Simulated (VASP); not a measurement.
# Al (Fm-3m) in VASP: a series of runs

The runs below take Al through single point, relaxation of cell and atoms, with PBE+D3(BJ).

All numbers are computed with VASP 6.6.1; they aren't measurements. Logs are shortened: lines on timing, memory, paths and dates and some standing lists are left out, and cuts for length are marked.

## (1) The cell of the first run

Symmetry: Fm-3m, No. 225, cubic system. Conventional cell: a = 3.982 Å, b = 3.982 Å, c = 3.982 Å, α = 90.00°, β = 90.00°, γ = 90.00°. Al (site symmetry m-3m) has 12 Al at 2.82 Å within 3.7 Å.

## (2) Single point, PBE+D3(BJ)

The input, INCAR:

```
SYSTEM = Al
PREC = Accurate ; ENCUT = 520
EDIFF = 1E-6 ; ISMEAR = 0
SIGMA = 0.1 ; LREAL = .FALSE.
LASPH = .TRUE. ; NELM = 60
ALGO = Normal ; ISIF = 2
LWAVE = .FALSE. ; LCHARG = .FALSE.
GGA = PE ; IVDW = 12
NBANDS = 8
```

The input, KPOINTS:

```
Automatic mesh
0
G
  18 18 18
  0 0 0
```

The input, POSCAR:

```
Al
1.0
    0.0000000000      1.9910392944      1.9910392944
    1.9910392944      0.0000000000      1.9910392944
    1.9910392944      1.9910392944      0.0000000000
Al
1
Direct
    0.0000000000      0.0000000000      0.0000000000
```

Potentials or basis: VASP PAW PBE potentials, release 64 (Al).

Command:

```console
> cat potpaw_PBE.64/Al/POTCAR > POTCAR
> mpirun -np 1 vasp_std > vasp.out
```

OUTCAR:

```text
SYSTEM = Al
   PREC = Accurate
   ENCUT = 520
   EDIFF = 1E-6
   ISMEAR = 0
   LREAL = .FALSE.
   LASPH = .TRUE.
   NELM = 60
   ISIF = 2
   GGA = PE
   IVDW = 12
 IVDW          = 12

 ion  position               nearest neighbor table
   1  0.000  0.000  0.000-

  LATTYP: Found a face centered cubic cell.
 ALAT       =     3.9820785888

  Lattice vectors:

 A1 = (   0.0000000000,   1.9910392944,   1.9910392944)
 A2 = (   1.9910392944,   0.0000000000,   1.9910392944)
 A3 = (   1.9910392944,   1.9910392944,   0.0000000000)

Analysis of symmetry for initial positions (statically):
=====================================================================
 Subroutine PRICEL returns:
 Original cell was already a primitive cell.

 Routine SETGRP: Setting up the symmetry group for a
 face centered cubic supercell.

 Subroutine GETGRP returns: Found 48 space group operations
 (whereof 48 operations were pure point group operations)
 out of a pool of 48 trial point group operations.

The static configuration has the point symmetry O_h .

Analysis of symmetry for dynamics (positions and initial velocities):
=====================================================================
 Subroutine PRICEL returns:
 Original cell was already a primitive cell.

 Routine SETGRP: Setting up the symmetry group for a
 face centered cubic supercell.

 Subroutine GETGRP returns: Found 48 space group operations
 (whereof 48 operations were pure point group operations)
 out of a pool of 48 trial point group operations.

The dynamic configuration has the point symmetry O_h .

 Subroutine INISYM returns: Found 48 space group operations
 (whereof 48 operations are pure point group operations),
 and found     1 'primitive' translations

----------------------------------------------------------------------------------------

                                     Primitive cell

  volume of cell :      15.7859

  direct lattice vectors                    reciprocal lattice vectors
     0.000000000  1.991039294  1.991039294    -0.251125129  0.251125129  0.251125129
     1.991039294  0.000000000  1.991039294     0.251125129 -0.251125129  0.251125129
     1.991039294  1.991039294  0.000000000     0.251125129  0.251125129 -0.251125129

  length of vectors
     2.815754773  2.815754773  2.815754773     0.434961483  0.434961483  0.434961483

  position of ions in fractional coordinates (direct lattice)
     0.000000000  0.000000000  0.000000000

  ion indices of the primitive-cell ions
   primitive index   ion index
                 1           1

----------------------------------------------------------------------------------------

 KPOINTS: Automatic mesh

Automatic generation of k-mesh.
 Grid dimensions read from file:
 generate k-points for:   18   18   18

 Generating k-lattice:

  Cartesian coordinates                     Fractional coordinates (reciprocal lattice)
    -0.013951396  0.013951396  0.013951396     0.055555556  0.000000000  0.000000000
     0.013951396 -0.013951396  0.013951396     0.000000000  0.055555556  0.000000000
     0.013951396  0.013951396 -0.013951396     0.000000000  0.000000000  0.055555556

  Length of vectors
     0.024164527  0.024164527  0.024164527

  Shift w.r.t. Gamma in fractional coordinates (k-lattice)
     0.000000000  0.000000000  0.000000000

 Subroutine IBZKPT returns following result:
 ===========================================

 Found    195 irreducible k-points:

 Following reciprocal coordinates:
            Coordinates               Weight
  0.000000  0.000000  0.000000      1.000000
  0.055556  0.000000  0.000000      8.000000
  0.111111  0.000000  0.000000      8.000000
  0.166667  0.000000  0.000000      8.000000
  0.222222  0.000000  0.000000      8.000000
  0.277778  0.000000  0.000000      8.000000
[... 16 lines left out ...]
 -0.277778  0.055556  0.000000     24.000000
 -0.222222  0.055556  0.000000     24.000000
 [... further k-points ...]
   k-points           NKPTS =    195   k-points in BZ     NKDIM =    195   number of bands    NBANDS=      8
   number of dos      NEDOS =    301   number of ions     NIONS =      1
   total plane-waves  NPLWV =  13824
   dimension x,y,z NGX =    24 NGY =   24 NGZ =   24
   dimension x,y,z NGXF=    48 NGYF=   48 NGZF=   48
   ions per type =               1
   NGX,Y,Z   is equivalent  to a cutoff of  14.17, 14.17, 14.17 a.u.
   NGXF,Y,Z  is equivalent  to a cutoff of  28.34, 28.34, 28.34 a.u.
 SYSTEM =  Al
   PREC   = accura    normal or accurate (medium, high low for compatibility)
   ISTART =      0    job   : 0-new  1-cont  2-samecut
   ICHARG =      2    charge: 1-file 2-atom 10-const
   ISPIN  =      1    spin polarized calculation?
   LNONCOLLINEAR =      F non collinear calculations
   LSORBIT =      F    spin-orbit coupling
   LASPH  =      T    aspherical Exc in radial PAW
   ENCUT  =  520.0 eV  38.22 Ry    6.18 a.u.   5.24  5.24  5.24*2*pi/ulx,y,z
   NELM   =     60;   NELMIN=  2; NELMDL= -5     # of ELM steps
   EDIFF  = 0.1E-05   stopping-criterion for ELM
   LREAL  =      F    real-space projection
   EDIFFG = 0.1E-04   stopping-criterion for IOM
   NSW    =      0    number of steps for IOM
   IBRION =     -1    ionic relax: 0-MD 1-quasi-New 2-CG
   NFREE  =      0    steps in history (QN), initial steepest desc. (CG)
   ISIF   =      2    stress and relaxation
   ISYM   =      2    0-nonsym 1-usesym 2-fastsym
   POTIM  = 0.5000    time-step for ionic-motion
   TEBEG  =    0.0;   TEEND  =   0.0 temperature during run
   PSTRESS=    0.0 pullay stress
   NELECT =       3.0000    total number of electrons
   NUPDOWN=      -1.0000    fix difference up-down
   EMIN   =  10.00;   EMAX   =-10.00  energy-range for DOS
   EFERMI =   0.00;   METHOD = LEGACY
   ISMEAR =     0;   SIGMA  =   0.10  broadening in eV -4-tet -1-fermi 0-gaus
   EFERMI_NEDOS =   21; number of points for ismear=-14 and -15
   IALGO  =     38    algorithm
   IMIX   =      4    mixing-type and parameters
     AMIX     =   0.40;   BMIX     =  1.00
     AMIX_MAG =   1.60;   BMIX_MAG =  1.00
  volume/ion in A,a.u.               =      15.79       106.53
  Fermi-wavevector in a.u.,A,eV,Ry     =   0.941222  1.778652 12.053387  0.885899
  Thomas-Fermi vector in A             =   2.068712
   LORBIT       =      0    0 simple, 1 ext, 2 COOP (PROOUT), +10 PAW based schemes
   GGA     = PE    functional components
   LHFCALC =     F    Hartree Fock is set to
   AEXX    =    0.0000 exact exchange contribution
   IVDW    =    12    specifies the selected vdW correction
   LEPSILON=     F    determine dielectric tensor
   LRPA    =     F    only Hartree local field effects (RPA)
 non-spin polarized calculation
 Gauss-broadening in eV      SIGMA  =   0.10
  energy-cutoff  :      520.00
  volume of cell :       15.79
 maximum number of plane-waves:       444
 NGX is ok and might be reduce to    24
   NGX = 11   NGY = 11   NGZ = 11

 number of electron       3.0000000 magnetization

 Free energy of the ion-electron system (eV)
  ---------------------------------------------------
  ext. energy  EPLUGINS =         0.00000000
  ---------------------------------------------------
  free energy    TOTEN  =        -3.73668108 eV

  energy without entropy =       -3.73374280  energy(sigma->0) =       -3.73521194

 E-fermi :   8.4650     XC(G=0): -10.3577

 val. band max:        8.4642118344   @ k =  -0.4444   0.3333   0.1111
 cond. band min:       8.4902150789   @ k =  -0.2222   0.3889   0.1667
 fundamental gap:      0.0260032445
 Fermi energy:         8.4649865613

 k-point     1 :       0.0000    0.0000    0.0000
  band No.  band energies     occupation
      1      -2.9742      2.00000
      2      21.3372      0.00000
      3      21.3372      0.00000
      4      21.3372      0.00000
      5      23.1706      0.00000
      6      23.1706      0.00000
      7      23.1706      0.00000
      8      25.2600      0.00000

 k-point     2 :       0.0556    0.0000    0.0000
  band No.  band energies     occupation
      1      -2.8878      2.00000
      2      19.8419      0.00000
      3      21.0630      0.00000
      4      21.0630      0.00000
      5      23.5818      0.00000
      6      23.5818      0.00000
      7      23.6725      0.00000
      8      26.1914      0.00000

 k-point     3 :       0.1111    0.0000    0.0000
  band No.  band energies     occupation
      1      -2.6289      2.00000
      2      17.5743      0.00000
      3      20.5774      0.00000
      4      20.5774      0.00000
      5      23.6890      0.00000
      6      24.4528      0.00000
      7      24.4528      0.00000
      8      26.8158      0.00000

 k-point     4 :       0.1667    0.0000    0.0000
  band No.  band energies     occupation
      1      -2.1985      2.00000
      2      15.2828      0.00000
      3      20.1398      0.00000
      4      20.1398      0.00000
      5      23.5015      0.00000
      6      25.0604      0.00000
      7      25.0604      0.00000
      8      26.1498      0.00000

 k-point     5 :       0.2222    0.0000    0.0000
  band No.  band energies     occupation
      1      -1.5982      2.00000
      2      13.0674      0.00000
      3      19.8143      0.00000
      4      19.8143      0.00000
      5      23.3134      0.00000
      6      24.1854      0.00000
      7      24.1854      0.00000
      8      27.1853      0.00000
[... 177 lines left out ...]
 k-point    22 :      -0.3333    0.0556    0.0000
  band No.  band energies     occupation
      1       0.5241      2.00000
      2       8.4177      1.49626
      3      17.8491      0.00000
      4      20.7874      0.00000
      5      20.8669      0.00000
      6      22.3293      0.00000
      7      23.9073      0.00000
      8      26.8571      0.00000

 k-point    23 :      -0.2778    0.0556    0.0000
  band No.  band energies     occupation
      1      -0.4622      2.00000
      2      10.3508      0.00000
      3      17.8680      0.00000
      4      20.8258      0.00000
      5      21.7291      0.00000
      6      23.2091      0.00000
      7      23.8685      0.00000
      8      27.6698      0.00000

 k-point    24 :      -0.2222    0.0556    0.0000
  band No.  band energies     occupation
      1      -1.2849      2.00000
      2      12.4098      0.00000
      3      18.0338      0.00000
      4      20.9582      0.00000
      5      22.7557      0.00000
      6      23.8390      0.00000
      7      24.3116      0.00000
      8      26.5540      0.00000

 [... further k-points ...]

------------------------ aborting loop because EDIFF is reached ----------------------------------------

 Edisp (eV)   -0.35217

 E8    (eV) :    -0.1576

  FORCE on cell =-STRESS in cart. coord.  units (eV):
  Direction    XX          YY          ZZ          XY          YZ          ZX
  --------------------------------------------------------------------------------------
  -------------------------------------------------------------------------------------
  Total      -0.00280    -0.00280    -0.00280     0.00000     0.00000    -0.00000
  in kB      -0.28376    -0.28376    -0.28376     0.00000     0.00000    -0.00000
  external pressure =       -0.28 kB  Pullay stress =        0.00 kB

 VOLUME and BASIS-vectors are now :
 -----------------------------------------------------------------------------
  energy-cutoff  :      520.00
  volume of cell :       15.79
      direct lattice vectors                 reciprocal lattice vectors
     0.000000000  1.991039294  1.991039294    -0.251125129  0.251125129  0.251125129
     1.991039294  0.000000000  1.991039294     0.251125129 -0.251125129  0.251125129
     1.991039294  1.991039294  0.000000000     0.251125129  0.251125129 -0.251125129

 POSITION                                       TOTAL-FORCE (eV/Angst)
 -----------------------------------------------------------------------------------
      0.00000      0.00000      0.00000         0.000000      0.000000      0.000000
 -----------------------------------------------------------------------------------
    total drift:                               -0.000000      0.000000     -0.000000

  FREE ENERGIE OF THE ION-ELECTRON SYSTEM (eV)
  ---------------------------------------------------
  free  energy   TOTEN  =        -4.0888481384 eV

  energy  without entropy=       -4.0859098604  energy(sigma->0) =       -4.08737900
```

Run time: 8.8 s. Hardware: 1 thread of Intel Xeon Platinum 8488C (Sapphire Rapids), shared host; peak memory 0.15 GiB.

Results:

- Free energy: -4.0888 eV
- Pressure: 0.0 GPa
- Dispersion energy per atom: -0.352 eV

Caveat: pairwise dispersion overbinds metals, which lowers pressure and volume.

## (3) Single point, PBE+D3(BJ)

The input, INCAR:

```
SYSTEM = Al
PREC = Accurate
ENCUT = 520
EDIFF = 1E-6
ISMEAR = 0
SIGMA = 0.1
LREAL = .FALSE.
LASPH = .TRUE.
NELM = 60
ALGO = Normal
ISIF = 2
LWAVE = .FALSE.
LCHARG = .FALSE.
GGA = PE
IVDW = 12
NBANDS = 14
```

The input, KPOINTS:

```
regular mesh
0
G
  10 10 10
  0 0 0
```

The input, POSCAR:

```
Al
1.0
    3.9820785888      0.0000000000      0.0000000000
    0.0000000000     -3.9820785888      0.0000000000
    0.0000000000      0.0000000000     -3.9820785888
Al
4
Direct
    0.0000000000      0.5000000000      0.5000000000
    0.5000000000      0.0000000000      0.5000000000
    0.5000000000      0.5000000000      0.0000000000
    0.0000000000      0.0000000000      0.0000000000
```

Potentials or basis: VASP PAW PBE potentials, release 64 (Al).

Command:

```console
> cat potpaw_PBE.64/Al/POTCAR > POTCAR
> mpirun -np 1 vasp_std > vasp.out
```

OUTCAR:

```text
SYSTEM = Al
   PREC = Accurate
   ENCUT = 520
   EDIFF = 1E-6
   ISMEAR = 0
   LREAL = .FALSE.
   LASPH = .TRUE.
   NELM = 60
   ISIF = 2
   GGA = PE
   IVDW = 12
 IVDW          = 12

 ion  position               nearest neighbor table
   1  0.000  0.500  0.500-   2 2.82   3 2.82   4 2.82   3 2.82   4 2.82   2 2.82   4 2.82   4 2.82
                             2 2.82   3 2.82   3 2.82   2 2.82
   2  0.500  0.000  0.500-   1 2.82   3 2.82   4 2.82   3 2.82   4 2.82   1 2.82   3 2.82   3 2.82
                             1 2.82   4 2.82   4 2.82   1 2.82
   3  0.500  0.500  0.000-   1 2.82   2 2.82   4 2.82   1 2.82   2 2.82   2 2.82   4 2.82   2 2.82
                             1 2.82   4 2.82   1 2.82   4 2.82
   4  0.000  0.000  0.000-   1 2.82   2 2.82   3 2.82   1 2.82   2 2.82   1 2.82   3 2.82   1 2.82
                             2 2.82   3 2.82   2 2.82   3 2.82

  LATTYP: Found a simple cubic cell.
 ALAT       =     3.9820785888

  Lattice vectors:

 A1 = (   3.9820785888,   0.0000000000,   0.0000000000)
 A2 = (   0.0000000000,  -3.9820785888,   0.0000000000)
 A3 = (   0.0000000000,   0.0000000000,  -3.9820785888)

Analysis of symmetry for initial positions (statically):
=====================================================================
 Subroutine PRICEL returns following result:

[... 590 lines left out ...]
      2       1.7005      2.00000
      3       5.1912      2.00000
      4       5.1912      2.00000
      5       8.5430      0.57750
      6       8.5430      0.57750
      7       9.1702      0.00000
      8       9.1702      0.00000
      9      11.9598      0.00000
     10      12.4891      0.00000
     11      12.5816      0.00000
     12      12.5816      0.00000
     13      15.1406      0.00000
     14      15.4413      0.00000

 [... further k-points ...]

------------------------ aborting loop because EDIFF is reached ----------------------------------------

 Edisp (eV)   -1.40867

 E8    (eV) :    -0.6303

  FORCE on cell =-STRESS in cart. coord.  units (eV):
  Direction    XX          YY          ZZ          XY          YZ          ZX
  --------------------------------------------------------------------------------------
  -------------------------------------------------------------------------------------
  Total       0.03120     0.03120     0.03120     0.00000     0.00000     0.00000
  in kB       0.79174     0.79174     0.79174     0.00000     0.00000     0.00000
  external pressure =        0.79 kB  Pullay stress =        0.00 kB

 VOLUME and BASIS-vectors are now :
 -----------------------------------------------------------------------------
  energy-cutoff  :      520.00
  volume of cell :       63.14
      direct lattice vectors                 reciprocal lattice vectors
     3.982078589  0.000000000  0.000000000     0.251125129  0.000000000  0.000000000
     0.000000000 -3.982078589  0.000000000     0.000000000 -0.251125129  0.000000000
     0.000000000  0.000000000 -3.982078589     0.000000000  0.000000000 -0.251125129

 POSITION                                       TOTAL-FORCE (eV/Angst)
 -----------------------------------------------------------------------------------
      0.00000     -1.99104     -1.99104        -0.000000      0.000000     -0.000000
      1.99104      0.00000     -1.99104        -0.000000     -0.000000     -0.000000
      1.99104     -1.99104      0.00000         0.000000      0.000000      0.000000
      0.00000      0.00000      0.00000        -0.000000      0.000000      0.000000
 -----------------------------------------------------------------------------------
    total drift:                               -0.000000      0.000000     -0.000000

  FREE ENERGIE OF THE ION-ELECTRON SYSTEM (eV)
  ---------------------------------------------------
  free  energy   TOTEN  =       -16.3464630028 eV

  energy  without entropy=      -16.3350438125  energy(sigma->0) =      -16.34075341
```

stdout:

```text
POSCAR found type information on POSCAR Al
 POSCAR found :  1 types and       4 ions
 scaLAPACK will be used
 LDA part: xc-table for (Slater+PW92), standard interpolation
 POSCAR, INCAR and KPOINTS ok, starting setup
 FFT: planning ... GRIDC
 FFT: planning ... GRID_SOFT
 FFT: planning ... GRID
 WAVECAR not read
 entering main loop
```

Wall time 19 s (1 thread of Intel Xeon Platinum 8488C (Sapphire Rapids), shared host); peak memory 0.18 GiB.

What came out:

```yaml
Free_energy: -16.3465 eV
Pressure: 0.1 GPa
Band_gap_on_the_k_mesh: zero (band 6 reaches 9.80 eV, above the bottom of band 7 at 4.03 eV)
Dispersion_energy_per_atom: -0.352 eV
```

Caveat: pairwise dispersion overbinds metals, which lowers pressure and volume.

## (4) Relaxation of cell and atoms, PBE+D3(BJ)

This run uses another cell than the first one, of 15.85 Å³/atom, 1.004 times its volume.

The input, INCAR:

```
SYSTEM = Al
  PREC = Accurate
  ENCUT = 600
  EDIFF = 1E-6
  ISMEAR = 0
  SIGMA = 0.1
  LREAL = .FALSE.
  LASPH = .TRUE.
  NELM = 60
  ALGO = Normal
  ISIF = 3
  LWAVE = .FALSE.
  LCHARG = .FALSE.
  GGA = PE
  IVDW = 12
  IBRION = 2
  NSW = 80
  EDIFFG = -0.01
```

The input, KPOINTS:

```
Automatic mesh
0
G
  18 18 18
  0 0 0
```

The input, POSCAR:

```
Al
1.0
    0.0000000000      1.9939041449      1.9939041449
    1.9939041449      0.0000000000      1.9939041449
    1.9939041449      1.9939041449      0.0000000000
Al
1
Direct
    0.0000000000      0.0000000000      0.0000000000
```

Command:

```console
> cat potpaw_PBE.64/Al/POTCAR > POTCAR
> mpirun -np 1 vasp_std > vasp.out
```

Wall time 7.4 s (1 thread of Intel Xeon Platinum 8488C (Sapphire Rapids), shared host); peak memory 0.15 GiB.

Results (log left out):

| Item | Value |
| --- | --- |
| Free energy | -4.0889 eV |
| Relaxed volume | 15.77 Å³/atom |
| Relaxed cell | a = 2.815 Å, b = 2.815 Å, c = 2.815 Å, α = 60.00°, β = 60.00°, γ = 60.00° |
| Space group after relaxing (to 0.05 Å) | Fm-3m (No. 225) |
| Energy gained by relaxing | 0.1 meV/atom |
| Ionic steps | 2 |
| Pressure after relaxing | 0.1 GPa |
| Dispersion energy per atom | -0.353 eV |

Final structure:
```xyz
1
Lattice="0.0000 1.9902 1.9902 1.9902 0.0000 1.9902 1.9902 1.9902 0.0000" Properties=species:S:1:pos:R:3 pbc="T T T"
Al    0.0000    0.0000    0.0000
```

Levels at points of the mesh, in eV from the Fermi level:
| k point | band 1 | band 2 | band 3 | band 4 | band 5 |
| --- | --- | --- | --- | --- | --- |
| (0.00, 0.00, 0.00) | -11.45 | 12.88 | 12.88 | 12.88 | 14.72 |
| (0.50, 0.00, 0.00) | -4.77 | -4.44 | 11.68 | 11.68 | 11.91 |
| (0.50, 0.50, 0.00) | -3.03 | -1.61 | 5.27 | 5.82 | 5.82 |

Caveat: pairwise dispersion overbinds metals, which lowers pressure and volume.

[end of part 1 of 2]
